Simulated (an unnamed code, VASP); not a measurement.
One calculation of HfN, two programs

```
CELL_PARAMETERS angstrom
0.00000 2.25900 2.43972
2.25900 0.00000 2.43972
2.25900 2.25900 0.00000
ATOMIC_POSITIONS crystal
Hf 0.00000 0.00000 0.00000
N 0.50000 0.50000 0.50000
```

Change from the starting cell: strain +0.000 along x and y, +0.080 along z, atoms carried along.

Alike in both runs: task single point; functional PBE; k mesh 18 × 18 × 18; occupations gaussian, width 0.15 eV; no spin polarisation.

|  | VASP | unnamed code |
| --- | --- | --- |
| version | VASP 6.6.1 | unnamed code |
| potentials or method | VASP PAW PBE potentials, release 64 (Hf_pv, N) | scalar-relativistic, plane waves, PAW |
| plane-wave cutoff (eV) | 520 | 420 |
| valence electrons in the cell | 15 | 31 |

```tsv
	VASP	unnamed code	unnamed code less VASP
gap on the k mesh at the Fermi level (eV)	none	none	-
pressure (GPa)	-12.4	-10.3	+2.12
traceless stress, the component that is largest in VASP (GPa)	-15.05	-15.38	-0.328
```

A gap of «none» marks a metal or a gap that the smearing closes. VASP's potentials hold 15 valence electrons a cell and the unnamed code's 31, so a difference there can come from the potentials and not from the codes.

Neither program's run includes spin-orbit coupling.

Cost of the runs:

- unnamed code: 14 s of wall time on 1 thread of an Arm Neoverse V1, started by `dft run input.yaml --threads 1 --pin off --max-ram 2560MiB --backend cpu --events-out ev --progress --plain --runs-dir out`.

Each time is that of a single run on a shared host, so it is rough. A time includes anything else that the run computed. The unnamed code was a development build. These times show the scale of the cost.
